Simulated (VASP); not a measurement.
# Al3Ru2 (P1) in VASP: single point with r2SCAN

Aim: the single point of Al3Ru2 with r2SCAN.

Everything below comes from runs of VASP 6.6.1. Logs are shortened: lines on timing, memory, paths and dates and some standing lists are left out, and cuts for length are marked.

## (1) The cell of the first run

The typed cell holds 40 atoms: a = 14.935 Å, b = 14.935 Å, c = 14.935 Å, α = 156.21°, β = 156.21°, γ = 33.89°.

## (2) Single point, r2SCAN (atoms moved at random)

The input, INCAR:

```
METAGGA  = R2SCAN         # meta-GGA
ISMEAR   = 1              # smearing method
SIGMA    = 0.1            # smearing width, eV
LWAVE    = False          # write WAVECAR
LCHARG   = False          # write CHGCAR
ISIF     = 2              # what is computed and relaxed
ISYM     = 0            
PREC     = Accurate       # precision mode
LASPH    = True           # aspherical terms in the spheres
LREAL    = False          # projectors in reciprocal space
ALGO     = Normal         # electronic algorithm
EDIFF    = 1E-6           # SCF threshold, eV
NELM     = 120            # most SCF steps
GGA_COMPAT= False        
ENCUT    = 380            # plane-wave cutoff, eV
LMIXTAU  = True         
NSIM     = 4
```

The input, KPOINTS:

```
k-points
0
Gamma
  1 1 1
```

The input, POSCAR:

```
Al3Ru2
1.0
   -3.0778017500      3.0778017500     14.2862040600
    3.0778017500     -3.0778017500     14.2862040600
    3.0778017500      3.0778017500    -14.2862040600
Ru Al
16 24
Direct
    0.1984630000      0.1939180000     -0.0052000000
    0.1962320000      0.1946000000      0.4945070000
    0.2014700000      0.7023640000      0.0096690000
    0.1996130000      0.6934720000      0.4983540000
    0.6939430000      0.1997530000      0.0039240000
    0.7058560000      0.2027040000      0.5179900000
    0.6977770000      0.6945640000     -0.0002680000
    0.6963050000      0.7010760000      0.5028380000
    0.3102560000      0.2990860000      0.0021230000
    0.3078750000      0.3007420000      0.5026590000
    0.2983580000      0.8023720000     -0.0015130000
    0.3058790000      0.7921520000      0.4948850000
    0.8075760000      0.3126000000      0.0117560000
    0.8051720000      0.2963320000      0.4970300000
    0.8067500000      0.7954520000     -0.0055650000
    0.8008240000      0.7940570000      0.4865080000
    0.0973610000      0.0901650000     -0.0048140000
    0.0929290000      0.0964460000      0.4967980000
    0.0933660000      0.5923390000     -0.0132450000
    0.1007500000      0.6042970000      0.5115810000
    0.5887550000      0.1031510000     -0.0028690000
    0.5925940000      0.1005070000      0.4993800000
    0.5972100000      0.5975090000      0.0021140000
    0.6061460000      0.6003550000      0.5142520000
    0.3997920000      0.4012770000     -0.0060120000
    0.3995710000      0.4034370000      0.4980740000
    0.4007490000      0.9015530000     -0.0028540000
    0.4036240000      0.9068400000      0.5050370000
    0.9053760000      0.4143950000      0.0153660000
    0.9045720000      0.4076730000      0.5047930000
    0.9083100000      0.9075380000      0.0097090000
    0.9042310000      0.9092200000      0.5072390000
    0.0021430000      0.0003800000      0.0002890000
    0.0089720000      0.0038680000      0.5114350000
   -0.0021990000      0.5026180000      0.0009360000
    0.0024380000      0.5017510000      0.5013400000
    0.4955660000     -0.0053960000     -0.0078790000
    0.4985210000      0.0074490000      0.5068670000
    0.5057740000      0.5025530000      0.0077020000
    0.4939100000      0.5071290000      0.5015820000
```

Potentials or basis: VASP PAW PBE potentials, release 64 (Ru_pv, Al).

The run is started by

```sh
$ cat potpaw_PBE.64/Ru_pv/POTCAR potpaw_PBE.64/Al/POTCAR > POTCAR
$ mpirun -np 8 vasp_std > vasp.out
```

OUTCAR:

```text
METAGGA = R2SCAN
   ISMEAR = 1
   ISIF = 2
   ISYM = 0
   PREC = Accurate
   LASPH = True
   LREAL = False
   EDIFF = 1E-6
   NELM = 120
   ENCUT = 380

 ion  position               nearest neighbor table
   1  0.198  0.194  0.995-  32 2.49  27 2.53  26 2.56  34 2.57  37 2.59  29 2.60  40 2.64  35 2.65
                            17 2.93   9 3.00   6 3.01   4 3.07   4 3.08   6 3.15
   2  0.196  0.195  0.495-  31 2.47  28 2.52  25 2.52  30 2.54  38 2.59  33 2.63  36 2.66  39 2.69
                            18 2.91  10 3.00   3 3.02   5 3.07   5 3.09   3 3.13
   3  0.201  0.702  0.010-  28 2.50  25 2.51  31 2.51  30 2.52  38 2.63  33 2.66  39 2.67  36 2.70
                            19 2.79  11 2.97   2 3.02   8 3.04   8 3.11   2 3.13
   4  0.200  0.693  0.498-  29 2.47  26 2.49  27 2.52  32 2.56  40 2.57  37 2.61  35 2.63  34 2.66
                            20 2.88  12 2.98   1 3.07   7 3.07   7 3.08   1 3.08
   5  0.694  0.200  0.004-  25 2.46  30 2.48  28 2.48  31 2.51  39 2.66  38 2.67  36 2.70  33 2.73
                            21 2.79   8 3.07   2 3.07   8 3.09   2 3.09  13 3.12
   6  0.706  0.203  0.518-  32 2.46  29 2.49  26 2.52  27 2.57  35 2.62  34 2.70  40 2.73  37 2.76
                            22 2.81   1 3.01   7 3.02  14 3.06   7 3.13   1 3.15
   7  0.698  0.695  1.000-  29 2.47  26 2.52  27 2.52  32 2.53  35 2.63  40 2.65  37 2.66  34 2.72
                            23 2.86   6 3.02   4 3.07  15 3.07   4 3.08   6 3.13
   8  0.696  0.701  0.503-  30 2.51  28 2.52  31 2.54  25 2.54  39 2.63  38 2.65  33 2.66  36 2.69
                            24 2.89   3 3.04  16 3.06   5 3.07   5 3.09   3 3.11
   9  0.310  0.299  0.002-  21 2.41  18 2.52  24 2.54  19 2.58  34 2.62  37 2.64  40 2.67  35 2.72
                            25 2.86   1 3.00  12 3.05  14 3.06  14 3.10  12 3.11
  10  0.308  0.301  0.503-  22 2.46  23 2.50  17 2.53  20 2.55  38 2.60  33 2.64  36 2.65  39 2.66
                            26 2.84   2 3.00  11 3.06  13 3.07  13 3.09  11 3.10
  11  0.298  0.802  0.998-  17 2.49  20 2.49  22 2.54  23 2.54  33 2.58  36 2.59  39 2.64  38 2.66
                            27 2.90   3 2.97  10 3.06  16 3.08  16 3.08  10 3.10
[... 41 lines left out ...]
                            34 2.79  16 2.83  29 3.04  27 3.06  27 3.10  29 3.12
  33  0.002  0.000  0.000-  11 2.58   2 2.63  10 2.64   8 2.66   3 2.66  13 2.68  16 2.70  17 2.72
                             5 2.73  31 2.80  38 3.07  36 3.07  36 3.08  38 3.09
  34  0.009  0.004  0.511-   1 2.57  14 2.61   9 2.62  12 2.65   4 2.66   6 2.70  15 2.72   7 2.72
                            18 2.73  32 2.79  37 3.01  35 3.08  35 3.08  37 3.15
  35  0.998  0.503  0.001-  12 2.61  15 2.61   6 2.62   7 2.63   4 2.63   1 2.65  14 2.66   9 2.72
                            29 2.79  19 2.85  40 3.05  34 3.08  34 3.08  40 3.10
  36  0.002  0.502  0.501-  11 2.59  13 2.61  16 2.63  10 2.65   2 2.66   8 2.69   5 2.70   3 2.70
                            20 2.72  30 2.79  39 3.05  33 3.07  33 3.08  39 3.11
  37  0.496  0.995  0.992-   1 2.59   4 2.61  12 2.63   9 2.64   7 2.66  14 2.67  15 2.72  27 2.76
                             6 2.76  21 2.81  40 3.01  34 3.01  40 3.15  34 3.15
  38  0.499  0.007  0.507-   2 2.59  10 2.60   3 2.63   8 2.65  11 2.66   5 2.67  13 2.70  16 2.74
                            28 2.77  22 2.78  39 3.04  33 3.07  33 3.09  39 3.11
  39  0.506  0.503  0.008-  16 2.59   8 2.63  13 2.64  11 2.64   5 2.66  10 2.66   3 2.67   2 2.69
                            23 2.74  25 2.77  38 3.04  36 3.05  36 3.11  38 3.11
  40  0.494  0.507  0.502-  12 2.54   4 2.57   1 2.64  15 2.65   7 2.65   9 2.67  14 2.72   6 2.73
                            24 2.76  26 2.78  37 3.01  35 3.05  35 3.10  37 3.15

IMPORTANT INFORMATION: All symmetrisations will be switched off!
NOSYMM: (Re-)initialisation of all symmetry stuff for point group C_1.

----------------------------------------------------------------------------------------

                                     Primitive cell

  volume of cell :     541.3251

  direct lattice vectors                    reciprocal lattice vectors
    -3.077801750  3.077801750 14.286204060     0.000000000  0.162453608  0.034998800
     3.077801750 -3.077801750 14.286204060     0.162453608  0.000000000  0.034998800
     3.077801750  3.077801750-14.286204060     0.162453608  0.162453608  0.000000000

  length of vectors
    14.934569082 14.934569082 14.934569082     0.166180898  0.166180898  0.229744096

  position of ions in fractional coordinates (direct lattice)
     0.198463000  0.193918000  0.994800000
     0.196232000  0.194600000  0.494507000
     0.201470000  0.702364000  0.009669000
     0.199613000  0.693472000  0.498354000
     0.693943000  0.199753000  0.003924000
     0.705856000  0.202704000  0.517990000
[... 32 lines left out ...]
     0.505774000  0.502553000  0.007702000
     0.493910000  0.507129000  0.501582000

  ion indices of the primitive-cell ions
   primitive index   ion index
                 1           1
                 2           2
                 3           3
                 4           4
                 5           5
                 6           6
[... 32 lines left out ...]
                39          39
                40          40

----------------------------------------------------------------------------------------

 KPOINTS: k-points

Automatic generation of k-mesh.
 Grid dimensions read from file:
 generate k-points for:    1    1    1

 Generating k-lattice:

  Cartesian coordinates                     Fractional coordinates (reciprocal lattice)
     0.000000000  0.162453608  0.034998800     1.000000000  0.000000000  0.000000000
     0.162453608  0.000000000  0.034998800     0.000000000  1.000000000  0.000000000
     0.162453608  0.162453608  0.000000000     0.000000000  0.000000000  1.000000000

  Length of vectors
     0.166180898  0.166180898  0.229744096

  Shift w.r.t. Gamma in fractional coordinates (k-lattice)
     0.000000000  0.000000000  0.000000000

 Subroutine IBZKPT returns following result:
 ===========================================

 Found      1 irreducible k-points:

 Following reciprocal coordinates:
            Coordinates               Weight
  0.000000  0.000000  0.000000      1.000000
   k-points           NKPTS =      1   k-points in BZ     NKDIM =      1   number of bands    NBANDS=    184
   number of dos      NEDOS =    301   number of ions     NIONS =     40
   total plane-waves  NPLWV = 884736
   dimension x,y,z NGX =    96 NGY =   96 NGZ =   96
   dimension x,y,z NGXF=   192 NGYF=  192 NGZF=  192
   ions per type =              16  24
   NGX,Y,Z   is equivalent  to a cutoff of  10.69, 10.69, 10.69 a.u.
   NGXF,Y,Z  is equivalent  to a cutoff of  21.37, 21.37, 21.37 a.u.
 SYSTEM =  unknown system
   PREC   = accura    normal or accurate (medium, high low for compatibility)
   ISTART =      0    job   : 0-new  1-cont  2-samecut
   ICHARG =      2    charge: 1-file 2-atom 10-const
   ISPIN  =      1    spin polarized calculation?
   LNONCOLLINEAR =      F non collinear calculations
   LSORBIT =      F    spin-orbit coupling
   LASPH  =      T    aspherical Exc in radial PAW
   ENCUT  =  380.0 eV  27.93 Ry    5.28 a.u.  23.74 23.74 23.74*2*pi/ulx,y,z
   NELM   =    120;   NELMIN=  2; NELMDL= -5     # of ELM steps
   EDIFF  = 0.1E-05   stopping-criterion for ELM
   LREAL  =      F    real-space projection
   EDIFFG = 0.1E-04   stopping-criterion for IOM
   NSW    =      0    number of steps for IOM
   IBRION =     -1    ionic relax: 0-MD 1-quasi-New 2-CG
   NFREE  =      0    steps in history (QN), initial steepest desc. (CG)
   ISIF   =      2    stress and relaxation
   ISYM   =      0    0-nonsym 1-usesym 2-fastsym
   POTIM  = 0.5000    time-step for ionic-motion
   TEBEG  =    0.0;   TEEND  =   0.0 temperature during run

   SCALEE = 1.0000    scale energy and forces
   PSTRESS=    0.0 pullay stress
   NELECT =     296.0000    total number of electrons
   NUPDOWN=      -1.0000    fix difference up-down
   EMIN   =  10.00;   EMAX   =-10.00  energy-range for DOS
   EFERMI =   0.00;   METHOD = LEGACY
   ISMEAR =     1;   SIGMA  =   0.10  broadening in eV -4-tet -1-fermi 0-gaus
   EFERMI_NEDOS =   21; number of points for ismear=-14 and -15
   IALGO  =     38    algorithm
   IMIX   =      4    mixing-type and parameters
     AMIX     =   0.40;   BMIX     =  1.00
     AMIX_MAG =   1.60;   BMIX_MAG =  1.00
  volume/ion in A,a.u.               =      13.53        91.33
  Fermi-wavevector in a.u.,A,eV,Ry     =   1.338709  2.529792 24.383552  1.792140
  Thomas-Fermi vector in A             =   2.467158
   LORBIT       =      0    0 simple, 1 ext, 2 COOP (PROOUT), +10 PAW based schemes
   METAGGA = R2SCAN    functional components
   LHFCALC =     F    Hartree Fock is set to
   AEXX    =    0.0000 exact exchange contribution
   IVDW    =     0    specifies the selected vdW correction
   LEPSILON=     F    determine dielectric tensor
   LRPA    =     F    only Hartree local field effects (RPA)

   CSHIFT  =0.1000    complex shift for real part using Kramers Kronig

   OMEGAMAX=  -1.0    maximum frequency
 non-spin polarized calculation
 Methfessel and Paxton  Order N= 1 SIGMA  =   0.10
  energy-cutoff  :      380.00
  volume of cell :      541.33
 maximum number of plane-waves:      9157
 NGX is ok and might be reduce to    96
   NGX = 47   NGY = 47   NGZ = 47

 number of electron     296.0000004 magnetization

 Free energy of the ion-electron system (eV)
  ---------------------------------------------------
  ext. energy  EPLUGINS =         0.00000000
  ---------------------------------------------------
  free energy    TOTEN  =      -591.39854026 eV

  energy without entropy =     -591.41453235  energy(sigma->0) =     -591.40387096

 E-fermi :  10.9814     XC(G=0): -13.1580

 val. band max:       10.8990185869   @ k =   0.0000   0.0000   0.0000
 cond. band min:      11.2009324257   @ k =   0.0000   0.0000   0.0000
 fundamental gap:      0.3019138388
 Fermi energy:        10.9814188654

 k-point     1 :       0.0000    0.0000    0.0000
  band No.  band energies     occupation
      1     -33.3992      2.00000
      2     -33.3957      2.00000
      3     -33.3500      2.00000
      4     -33.3484      2.00000
      5     -33.3352      2.00000
      6     -33.3287      2.00000
[... 152 lines left out ...]
    159      11.9696     -0.00000
    160      11.9894     -0.00000
 [bands above 160 left out]

------------------------ aborting loop because EDIFF is reached ----------------------------------------

  FORCE on cell =-STRESS in cart. coord.  units (eV):
  Direction    XX          YY          ZZ          XY          YZ          ZX
  --------------------------------------------------------------------------------------
  -------------------------------------------------------------------------------------
  Total       16.9584581     16.4022168     23.7852783     -0.0540988      0.3009233     -1.0994093
  in kB       50.1924991     48.5461737     70.3980605     -0.1601180      0.8906525     -3.2539574
  external PRESSURE =      56.3789111 kB  Pullay stress =       0.0000000 kB

 VOLUME and BASIS-vectors are now :
 -----------------------------------------------------------------------------
  energy-cutoff  :      380.00
  volume of cell :      541.33
      direct lattice vectors                 reciprocal lattice vectors
    -3.077801750  3.077801750 14.286204060     0.000000000  0.162453608  0.034998800
     3.077801750 -3.077801750 14.286204060     0.162453608  0.000000000  0.034998800
     3.077801750  3.077801750-14.286204060     0.162453608  0.162453608  0.000000000

 POSITION                                       TOTAL-FORCE (eV/Angst)
 -----------------------------------------------------------------------------------
      3.04781      3.07579     -8.60628         0.428273      0.332110      0.077837
      1.51697      1.52702     -1.48112         0.529564      0.014128      0.656734
      1.57141     -1.51189     12.77422        -0.472302     -0.200737      0.467206
      3.05383      0.01383      5.63921         0.491570     -0.163620      0.248442
     -1.50894      1.53310     12.71146        -0.195061      0.134854      1.359123
      0.04567      3.14287      5.57976        -0.249884     -0.899759      0.890120
[... 32 lines left out ...]
      0.01379      0.03362     14.29513        -0.122697     -0.179410     -0.258393
      1.58446      1.50308      7.13534        -0.630041      0.577526     -0.072972
 -----------------------------------------------------------------------------------
    total drift:                               -0.000167      0.000283      0.001241

  FREE ENERGIE OF THE ION-ELECTRON SYSTEM (eV)
  ---------------------------------------------------
  free  energy   TOTEN  =      -591.3985402638 eV

  energy  without entropy=     -591.4145323475  energy(sigma->0) =     -591.40387096
```

It took 9.7 min on 8 MPI ranks of Intel Xeon Platinum 8488C (Sapphire Rapids), shared host; peak memory 0.36 GiB.

Results:

| Item | Value |
| --- | --- |
| Free energy | -591.3985 eV |
| Pressure | 5.6 GPa |
| Largest force | 1.766 eV/Å |

Forces in eV/Å, atoms in the order of the input:
```
Ru   0.428  0.332  0.078
Ru   0.530  0.014  0.657
Ru  -0.472 -0.201  0.467
Ru   0.492 -0.164  0.248
Ru  -0.195  0.135  1.359
Ru  -0.250 -0.900  0.890
Ru   0.677 -0.239  0.941
Ru   0.033  0.291  0.848
Ru   0.501 -0.568 -0.572
Ru   0.333 -0.378 -0.542
Ru   0.019  0.280 -0.240
Ru   0.541 -0.531  0.041
Ru  -0.912  0.099 -1.086
Ru   0.124 -0.208 -0.871
Ru   0.792  0.102 -0.939
Ru   1.394  0.081 -1.082
Al   0.388 -0.138  1.139
Al  -0.192  0.364  0.983
Al   0.216  0.660  0.132
Al  -0.416  0.109  1.139
Al  -0.597  0.730  0.889
Al  -0.245  0.431  1.132
Al   0.003 -0.435  1.438
Al  -0.508 -0.606  1.443
Al   0.398  0.120 -1.145
Al  -0.222  0.089 -0.834
Al   0.222  0.323 -0.544
Al  -0.294 -0.053 -1.078
Al  -0.737  0.220 -1.058
Al  -0.173 -0.062 -0.844
Al  -0.121 -0.398 -0.990
Al  -0.390 -0.015 -1.022
Al   0.120 -0.297 -0.430
Al  -0.308 -0.414 -0.224
Al  -0.262  0.085  0.169
Al  -0.036 -0.084 -0.600
Al   0.143  0.484  0.308
Al  -0.272  0.342  0.131
Al  -0.123 -0.179 -0.258
Al  -0.630  0.578 -0.073
```

Caveat: the k points lie up to 1.04 Å⁻¹ apart, too coarse for converged energies, forces and pressures; the cell differs from its parent crystal (atoms moved at random); the PAW data sets were made with another functional, which shifts forces and pressure a little.
